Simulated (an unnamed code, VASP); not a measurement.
Two plane-wave programs on CdSe

```
CELL_PARAMETERS angstrom
4.29850 0.00000 0.00000
-2.14925 3.72261 0.00000
0.00000 0.00000 7.01520
ATOMIC_POSITIONS crystal
Cd 0.66667 0.33333 0.00000
Cd 0.33333 0.66667 0.50000
Se 0.66667 0.33333 0.37500
Se 0.33333 0.66667 0.87500
```

Alike in both runs: task single point; functional PBE; k mesh 6 × 6 × 4; occupations gaussian, width 0.1 eV; no spin polarisation.

|  | VASP | unnamed code |
| --- | --- | --- |
| version | VASP 6.6.1 | unnamed code |
| potentials or method | VASP PAW PBE potentials, release 64 (Cd, Se) | scalar-relativistic, plane waves, PAW |
| plane-wave cutoff (eV) | 520 | 420 |
| valence electrons in the cell | 36 | 72 |

|  | VASP | unnamed code | unnamed code less VASP |
| --- | --- | --- | --- |
| gap on the k mesh at the Fermi level (eV) | 0.67 | 0.67 | 0.000 |
| least direct gap on the mesh (eV) | 0.67 | 0.67 | 0.000 |
| pressure (GPa) | 3.3 | 3.0 | -0.32 |
| traceless stress, the component that is largest in VASP (GPa) | 0.12 | 0.12 | -0.007 |
| rms of the force components (eV/Å) | 0.012 | 0.012 | +0.0002 |

Atom by atom the forces differ by 0.000 eV/Å (rms over components). The functional is the same, so the differences come from potentials, cutoffs and numerics. VASP's potentials hold 36 valence electrons a cell and the unnamed code's 72, so a difference there can come from the potentials and not from the codes.

Time and hardware:

|  | VASP | unnamed code |
| --- | --- | --- |
| wall time | not given | 4.8 s |
| run on | 1 core | 1 thread |
| processor | Intel Xeon Platinum 8375C (Ice Lake) | Intel Xeon Platinum 8488C (Sapphire Rapids) |
| launch command | `mpirun -np 1 vasp_std > vasp.out` | `dft run input.yaml --threads 1 --pin off --max-ram 2560MiB --backend cpu --events-out ev --progress --plain --runs-dir out` |

Each time is that of a single run on a host shared with other jobs, which can slow it. A time includes anything else that the run computed. The unnamed code was a development build. These times show the scale of the cost.
